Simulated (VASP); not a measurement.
# CoO (I4/mmm) in VASP: a series of runs

The runs below take CoO through single point, relaxation of cell and atoms, with PBEsol.

Everything below comes from runs of VASP 6.6.1. Logs are shortened: lines on timing, memory, paths and dates and some standing lists are left out, and cuts for length are marked.

### Step 1. The cell of the first run

It takes space group I4/mmm (No. 139, tetragonal). The conventional cell has a = 3.016 Å, b = 3.016 Å, c = 4.214 Å, α = 90.00°, β = 90.00°, γ = 90.00°. Within 2.8 Å of Co (site symmetry 4/mmm) lie 6 O at 2.11 to 2.13 Å. Within 2.8 Å of O (site symmetry 4/mmm) lie 6 Co at 2.11 to 2.13 Å.

### Step 2. Single point, PBEsol, collinear spin, ferromagnetic start

The input, INCAR:

```
SYSTEM = CoO
  PREC = Accurate
  ENCUT = 700
  EDIFF = 1E-6
  ISMEAR = -1
  SIGMA = 0.05
  LREAL = .FALSE.
  LASPH = .TRUE.
  NELM = 200
  ALGO = Normal
  ISIF = 2
  LWAVE = .FALSE.
  LCHARG = .FALSE.
  ISPIN = 2
  MAGMOM = 1.71 0
  LORBIT = 11
  LMAXMIX = 4
  GGA = PS
  NBANDS = 22
  GGA_COMPAT = .FALSE.
```

The input, KPOINTS:

```
Automatic mesh
0
G
  12 12 12
  0 0 0
```

The input, POSCAR:

```
CoO
1.0
   -1.5080000000      1.5080000000      2.1072475377
    1.5080000000     -1.5080000000      2.1072475377
    1.5080000000      1.5080000000     -2.1072475377
Co O
1 1
Direct
    0.0000000000      0.0000000000      0.0000000000
    0.5000000000      0.5000000000      0.0000000000
```

Potentials or basis: VASP PAW PBE potentials, release 64 (Co_sv, O).

Started as:

```sh
> cat potpaw_PBE.64/Co_sv/POTCAR potpaw_PBE.64/O/POTCAR > POTCAR
> mpirun -np 1 vasp_std > vasp.out
```

OUTCAR:

```text
SYSTEM = CoO
   PREC = Accurate
   ENCUT = 700
   EDIFF = 1E-6
   ISMEAR = -1
   LREAL = .FALSE.
   LASPH = .TRUE.
   NELM = 200
   ISIF = 2
   ISPIN = 2
   LORBIT = 11
   GGA = PS

 ion  position               nearest neighbor table
   1  0.000  0.000  0.000-   2 2.11   2 2.11   2 2.13   2 2.13   2 2.13   2 2.13
   2  0.500  0.500  0.000-   1 2.11   1 2.11   1 2.13   1 2.13   1 2.13   1 2.13

  LATTYP: Found a body centered tetragonal cell.
 ALAT       =     3.0160000000
 C/A-ratio  =     1.3973790038

  Lattice vectors:

 A1 = (  -1.5080000000,   1.5080000000,   2.1072475377)
 A2 = (   1.5080000000,  -1.5080000000,   2.1072475377)
 A3 = (   1.5080000000,   1.5080000000,  -2.1072475377)

Analysis of symmetry for initial positions (statically):
=====================================================================
 Subroutine PRICEL returns:
 Original cell was already a primitive cell.

 Routine SETGRP: Setting up the symmetry group for a
 body centered tetragonal supercell.

 Subroutine GETGRP returns: Found 16 space group operations
 (whereof 16 operations were pure point group operations)
 out of a pool of 16 trial point group operations.

The static configuration has the point symmetry D_4h.

Analysis of symmetry for dynamics (positions and initial velocities):
=====================================================================
 Subroutine PRICEL returns:
 Original cell was already a primitive cell.

 Routine SETGRP: Setting up the symmetry group for a
 body centered tetragonal supercell.

 Subroutine GETGRP returns: Found 16 space group operations
 (whereof 16 operations were pure point group operations)
 out of a pool of 16 trial point group operations.

The dynamic configuration has the point symmetry D_4h.

Analysis of structural, dynamic, and magnetic symmetry:
=====================================================================
 Subroutine PRICEL returns:
 Original cell was already a primitive cell.

 Routine SETGRP: Setting up the symmetry group for a
 body centered tetragonal supercell.

 Subroutine GETGRP returns: Found 16 space group operations
 (whereof 16 operations were pure point group operations)
 out of a pool of 16 trial point group operations.

The overall configuration has the point symmetry D_4h.

 Subroutine INISYM returns: Found 16 space group operations
 (whereof 16 operations are pure point group operations),
 and found     1 'primitive' translations

----------------------------------------------------------------------------------------

                                     Primitive cell

  volume of cell :      19.1681

  direct lattice vectors                    reciprocal lattice vectors
    -1.508000000  1.508000000  2.107247538     0.000000000  0.331564987  0.237276348
     1.508000000 -1.508000000  2.107247538     0.331564987  0.000000000  0.237276348
     1.508000000  1.508000000 -2.107247538     0.331564987  0.331564987  0.000000000

  length of vectors
     2.998102764  2.998102764  2.998102764     0.407719764  0.407719764  0.468903701

  position of ions in fractional coordinates (direct lattice)
     0.000000000  0.000000000  0.000000000
     0.500000000  0.500000000  0.000000000

  ion indices of the primitive-cell ions
   primitive index   ion index
                 1           1
                 2           2

----------------------------------------------------------------------------------------

 KPOINTS: Automatic mesh

Automatic generation of k-mesh.
 Grid dimensions read from file:
 generate k-points for:   12   12   12

 Generating k-lattice:

  Cartesian coordinates                     Fractional coordinates (reciprocal lattice)
     0.000000000  0.027630416  0.019773029     0.083333333  0.000000000 -0.000000000
     0.027630416  0.000000000  0.019773029     0.000000000  0.083333333 -0.000000000
     0.027630416  0.027630416  0.000000000     0.000000000  0.000000000  0.083333333

  Length of vectors
     0.033976647  0.033976647  0.039075308

  Shift w.r.t. Gamma in fractional coordinates (k-lattice)
     0.000000000  0.000000000  0.000000000

 Subroutine IBZKPT returns following result:
 ===========================================

 Found    163 irreducible k-points:

 Following reciprocal coordinates:
            Coordinates               Weight
  0.000000  0.000000  0.000000      1.000000
  0.083333  0.000000 -0.000000      8.000000
  0.166667  0.000000 -0.000000      8.000000
  0.250000  0.000000 -0.000000      8.000000
  0.333333  0.000000 -0.000000      8.000000
  0.416667  0.000000 -0.000000      8.000000
[... 16 lines left out ...]
  0.500000  0.166667 -0.000000     16.000000
 -0.416667  0.166667  0.000000     16.000000
 [... further k-points ...]
   k-points           NKPTS =    163   k-points in BZ     NKDIM =    163   number of bands    NBANDS=     22
   number of dos      NEDOS =    301   number of ions     NIONS =      2
   total plane-waves  NPLWV =  21952
   dimension x,y,z NGX =    28 NGY =   28 NGZ =   28
   dimension x,y,z NGXF=    56 NGYF=   56 NGZF=   56
   ions per type =               1   1
   NGX,Y,Z   is equivalent  to a cutoff of  15.53, 15.53, 15.53 a.u.
   NGXF,Y,Z  is equivalent  to a cutoff of  31.05, 31.05, 31.05 a.u.
 SYSTEM =  CoO
   PREC   = accura    normal or accurate (medium, high low for compatibility)
   ISTART =      0    job   : 0-new  1-cont  2-samecut
   ICHARG =      2    charge: 1-file 2-atom 10-const
   ISPIN  =      2    spin polarized calculation?
   LNONCOLLINEAR =      F non collinear calculations
   LSORBIT =      F    spin-orbit coupling
   LASPH  =      T    aspherical Exc in radial PAW
   ENCUT  =  700.0 eV  51.45 Ry    7.17 a.u.   6.47  6.47  6.47*2*pi/ulx,y,z
   NELM   =    200;   NELMIN=  2; NELMDL= -5     # of ELM steps
   EDIFF  = 0.1E-05   stopping-criterion for ELM
   LREAL  =      F    real-space projection
   EDIFFG = 0.1E-04   stopping-criterion for IOM
   NSW    =      0    number of steps for IOM
   IBRION =     -1    ionic relax: 0-MD 1-quasi-New 2-CG
   NFREE  =      0    steps in history (QN), initial steepest desc. (CG)
   ISIF   =      2    stress and relaxation
   ISYM   =      2    0-nonsym 1-usesym 2-fastsym
   POTIM  = 0.5000    time-step for ionic-motion
   TEBEG  =    0.0;   TEEND  =   0.0 temperature during run
   PSTRESS=    0.0 pullay stress
   NELECT =      23.0000    total number of electrons
   NUPDOWN=      -1.0000    fix difference up-down
   EMIN   =  10.00;   EMAX   =-10.00  energy-range for DOS
   EFERMI =   0.00;   METHOD = LEGACY
   ISMEAR =    -1;   SIGMA  =   0.05  broadening in eV -4-tet -1-fermi 0-gaus
   EFERMI_NEDOS =   21; number of points for ismear=-14 and -15
   IALGO  =     38    algorithm
   IMIX   =      4    mixing-type and parameters
     AMIX     =   0.40;   BMIX     =  1.00
     AMIX_MAG =   1.60;   BMIX_MAG =  1.00
  volume/ion in A,a.u.               =       9.58        64.68
  Fermi-wavevector in a.u.,A,eV,Ry     =   1.739635  3.287433 41.175699  3.026328
  Thomas-Fermi vector in A             =   2.812438
   LORBIT       =     11    0 simple, 1 ext, 2 COOP (PROOUT), +10 PAW based schemes
   GGA     = PS    functional components
   LHFCALC =     F    Hartree Fock is set to
   AEXX    =    0.0000 exact exchange contribution
   IVDW    =     0    specifies the selected vdW correction
   LEPSILON=     F    determine dielectric tensor
   LRPA    =     F    only Hartree local field effects (RPA)
 spin polarized calculation
  energy-cutoff  :      700.00
  volume of cell :       19.17
 maximum number of plane-waves:       845
 NGX is ok and might be reduce to    28

 number of electron      23.0000008 magnetization       2.9395544

 Free energy of the ion-electron system (eV)
  ---------------------------------------------------
  ext. energy  EPLUGINS =         0.00000000
  ---------------------------------------------------
  free energy    TOTEN  =       -14.05051908 eV

  energy without entropy =      -14.01828893  energy(sigma->0) =      -14.03440400

 E-fermi :   8.9568     XC(G=0): -13.0057

 val. band max:        8.9562010784   @ k =  -0.2500  -0.4167   0.1667
 cond. band min:       8.9569904569   @ k =   0.4167   0.3333  -0.0000
 fundamental gap:      0.0007893786
 Fermi energy:         8.9567581445

 spin component 1

 k-point     1 :       0.0000    0.0000    0.0000
  band No.  band energies     occupation
      1     -87.6930      1.00000
      2     -51.1130      1.00000
      3     -51.0594      1.00000
      4     -51.0594      1.00000
      5     -11.3915      1.00000
      6       5.6258      1.00000
[... 14 lines left out ...]
     21      30.5291      0.00000
     22      33.3389      0.00000

 k-point     2 :       0.0833    0.0000   -0.0000
  band No.  band energies     occupation
      1     -87.6927      1.00000
      2     -51.1142      1.00000
      3     -51.0609      1.00000
      4     -51.0596      1.00000
      5     -11.3170      1.00000
      6       4.8576      1.00000
[... 542 lines left out ...]
 k-point    24 :      -0.4167    0.1667    0.0000
  band No.  band energies     occupation
      1     -87.6894      1.00000
      2     -51.1290      1.00000
      3     -51.0821      1.00000
      4     -51.0677      1.00000
      5     -10.2897      1.00000
      6       1.4278      1.00000
[... 14 lines left out ...]
     21      35.9595      0.00000
     22      37.5406      0.00000

 [... further k-points ...]

 spin component 2

 k-point     1 :       0.0000    0.0000    0.0000
  band No.  band energies     occupation
      1     -84.6681      1.00000
      2     -48.1379      1.00000
      3     -48.1150      1.00000
      4     -48.1150      1.00000
      5     -10.8559      1.00000
      6       6.2190      1.00000
[... 14 lines left out ...]
     21      31.5108      0.00000
     22      34.2249      0.00000

 k-point     2 :       0.0833    0.0000   -0.0000
  band No.  band energies     occupation
      1     -84.6678      1.00000
      2     -48.1394      1.00000
      3     -48.1168      1.00000
      4     -48.1153      1.00000
      5     -10.7793      1.00000
      6       5.6240      1.00000
[... 542 lines left out ...]
 k-point    24 :      -0.4167    0.1667    0.0000
  band No.  band energies     occupation
      1     -84.6640      1.00000
      2     -48.1619      1.00000
      3     -48.1367      1.00000
      4     -48.1248      1.00000
      5      -9.7092      1.00000
      6       2.0702      1.00000
[... 14 lines left out ...]
     21      36.3923      0.00000
     22      38.0016      0.00000

 [... further k-points ...]
[... 5 lines left out ...]
  --------------------------------------------------------------------------------------
  -------------------------------------------------------------------------------------
  Total       -1.2262433     -1.2262433     -1.1830348      0.0000000      0.0000000      0.0000000
  in kB     -102.4964931   -102.4964931    -98.8848735      0.0000000      0.0000000      0.0000000
  external PRESSURE =    -101.2926199 kB  Pullay stress =       0.0000000 kB

 VOLUME and BASIS-vectors are now :
 -----------------------------------------------------------------------------
  energy-cutoff  :      700.00
  volume of cell :       19.17
      direct lattice vectors                 reciprocal lattice vectors
    -1.508000000  1.508000000  2.107247538     0.000000000  0.331564987  0.237276348
     1.508000000 -1.508000000  2.107247538     0.331564987  0.000000000  0.237276348
     1.508000000  1.508000000 -2.107247538     0.331564987  0.331564987  0.000000000

 POSITION                                       TOTAL-FORCE (eV/Angst)
 -----------------------------------------------------------------------------------
      0.00000      0.00000      0.00000         0.000000      0.000000      0.000000
      0.00000      0.00000      2.10725        -0.000000     -0.000000     -0.000000
 -----------------------------------------------------------------------------------
    total drift:                                0.000000     -0.000000     -0.000000

  FREE ENERGIE OF THE ION-ELECTRON SYSTEM (eV)
  ---------------------------------------------------
  free  energy   TOTEN  =       -14.0505190777 eV

  energy  without entropy=      -14.0182889304  energy(sigma->0) =      -14.03440400

 total charge

# of ion       s       p       d       tot
------------------------------------------
    1        2.144   6.064   6.666  14.874
    2        1.546   3.409   0.000   4.955
--------------------------------------------------
tot          3.690   9.473   6.666  19.829

 magnetization (x)

# of ion       s       p       d       tot
------------------------------------------
    1        0.013   0.010   2.497   2.520
    2        0.030   0.284   0.000   0.313
--------------------------------------------------
tot          0.043   0.294   2.497   2.833
```

It took 4.8 min on 1 thread of AMD EPYC 7R13 (Zen 3), shared host; peak memory 0.26 GiB.

What came out:

* Free energy: -14.0505 eV
* Pressure: -10.1 GPa
* Net moment: 2.94 μB per cell
* Site moments: Co +2.52; O +0.31 μB
* Valence electrons inside the program's atomic spheres: Co 14.87; O 4.96

Stress tensor (GPa, compression positive):
```
-10.25   0.00   0.00
  0.00 -10.25   0.00
  0.00   0.00  -9.89
```

Levels at points of the mesh, in eV from the Fermi level:
Spin up:
| k point | band 10 | band 11 | band 12 | band 13 | band 14 | band 15 | band 16 | band 17 |
| --- | --- | --- | --- | --- | --- | --- | --- | --- |
| (0.00, 0.00, 0.00) | -3.29 | -3.21 | -3.21 | -3.11 | 0.82 | 16.50 | 17.85 | 17.85 |
| (0.50, 0.00, 0.00) | -2.41 | -1.88 | 0.02 | 0.11 | 4.80 | 9.20 | 13.06 | 13.34 |
| (0.50, 0.50, 0.00) | -2.96 | -2.43 | -2.14 | -2.11 | 5.67 | 9.56 | 11.47 | 15.51 |
| (0.50, 0.50, 0.50) | -2.94 | -2.42 | -2.15 | -2.15 | 5.68 | 9.72 | 11.33 | 15.46 |
Spin down:
```
           k point  band 7  band 8  band 9  band 10  band 11  band 12  band 13  band 14
(0.00, 0.00, 0.00)   -2.68   -2.68   -1.15    -1.15    -1.10    -0.14    -0.13     1.38
(0.50, 0.00, 0.00)   -4.84   -4.80   -0.13    -0.10     0.19     2.56     2.63     5.11
(0.50, 0.50, 0.00)   -4.02   -3.92   -2.32     0.14     0.17     0.34     0.85     6.51
(0.50, 0.50, 0.50)   -4.01   -4.01   -2.32     0.16     0.16     0.38     0.84     6.51
```

Caveat: the cell stands under tension; the PAW data sets were made with another functional, which shifts forces and pressure a little; a cell with one magnetic atom can't hold antiferromagnetic order, which such compounds often take; semilocal functionals often make such compounds metallic where correlation or magnetic order opens a gap, which also shifts bond lengths. With open d or f shells a metallic result of PBEsol can be an artefact of self-interaction; +U or a hybrid may open a gap.

### Step 3. Relaxation of cell and atoms, PBEsol, collinear spin, ferromagnetic start

The input, INCAR:

```
SYSTEM = CoO
PREC = Accurate
ENCUT = 600
EDIFF = 1E-6
ISMEAR = -1
SIGMA = 0.05
LREAL = .False.
LASPH = .True.
NELM = 150
ALGO = Normal
ISIF = 3
LWAVE = .False.
LCHARG = .False.
ISPIN = 2
MAGMOM = 2 0
LORBIT = 11
LMAXMIX = 4
GGA = PS
IBRION = 2
NSW = 60
EDIFFG = -0.01
```

The input, KPOINTS:

```
regular mesh
0
Gamma
  12 12 12
  0 0 0
```

POSCAR is that of step 2.

Potentials or basis: VASP PAW PBE potentials, release 64 (Co, O).

Started as:

```sh
> cat potpaw_PBE.64/Co/POTCAR potpaw_PBE.64/O/POTCAR > POTCAR
> mpirun -np 1 vasp_std > vasp.out
```

It took 1.9 min on 1 thread of Intel Xeon 6975P-C (Granite Rapids), shared host; peak memory 0.22 GiB.

The run converged. Its results:

```
Free energy                                           : -14.0095 eV
Relaxed volume                                        : 8.98 Å³/atom
Relaxed cell                                          : a = 2.937 Å, b = 2.937 Å, c = 2.937 Å, α = 119.84°, β = 119.84°, γ = 90.29°
Space group after relaxing (to 0.1 Å)                 : Fm-3m (No. 225)
Energy gained by relaxing                             : 18.6 meV/atom
Ionic steps                                           : 6
Pressure after relaxing                               : 0.0 GPa
Net moment                                            : 2.64 μB per cell
Site moments                                          : Co +2.35; O +0.25 μB
Valence electrons inside the program's atomic spheres : Co 7.95; O 4.98
```

Stress tensor (GPa, compression positive):
```
-0.09  0.00  0.00
 0.00 -0.09  0.00
 0.00  0.00  0.18
```

Step by step:
```tsv
step	energy change (eV)	largest force (eV/Å)	pressure (GPa)	volume (Å³)
1	0.0000	0.0000	-9.98	19.17
2	-0.0324	0.0000	3.73	17.56
3	-0.0369	0.0000	-0.16	17.98
4	-0.0369	0.0000	0.00	17.96
5	-0.0370	0.0000	0.04	17.96
6	-0.0371	0.0000	0.00	17.96
```

Final structure:
```cif
data_structure
_symmetry_space_group_name_H-M 'P 1'
_symmetry_Int_Tables_number 1
_cell_length_a 2.9368
_cell_length_b 2.9368
_cell_length_c 2.9368
_cell_angle_alpha 119.835
_cell_angle_beta 119.835
_cell_angle_gamma 90.286
_cell_volume 17.96
loop_
_atom_site_label
_atom_site_type_symbol
_atom_site_fract_x
_atom_site_fract_y
_atom_site_fract_z
_atom_site_occupancy
Co1 Co 0.00000 0.00000 0.00000 1
O1 O 0.50000 0.50000 0.00000 1
```

Levels at points of the mesh, in eV from the Fermi level:
Spin up:
```tsv
k point	band 7	band 8	band 9	band 10	band 11	band 12
(0.00, 0.00, 0.00)	-3.13	-3.13	-3.10	1.25	16.79	18.52
(0.50, 0.00, 0.00)	-1.69	0.31	0.35	5.01	9.88	13.67
(0.50, 0.50, 0.00)	-2.14	-1.92	-1.92	6.22	10.05	11.87
(0.50, 0.50, 0.50)	-2.13	-1.93	-1.93	6.22	10.12	11.81
```
Spin down:
```tsv
k point	band 4	band 5	band 6	band 7	band 8	band 9
(0.00, 0.00, 0.00)	-3.07	-1.30	-1.30	-1.27	-0.29	-0.28
(0.50, 0.00, 0.00)	-5.34	-0.17	-0.16	0.16	2.66	2.69
(0.50, 0.50, 0.00)	-4.40	-2.61	0.14	0.15	0.24	0.87
(0.50, 0.50, 0.50)	-4.44	-2.61	0.14	0.14	0.26	0.86
```

Caveat: the PAW data sets were made with another functional, which shifts forces and pressure a little; a cell with one magnetic atom can't hold antiferromagnetic order, which such compounds often take; semilocal functionals often make such compounds metallic where correlation or magnetic order opens a gap, which also shifts bond lengths. With open d or f shells a metallic result of PBEsol can be an artefact of self-interaction; +U or a hybrid may open a gap.
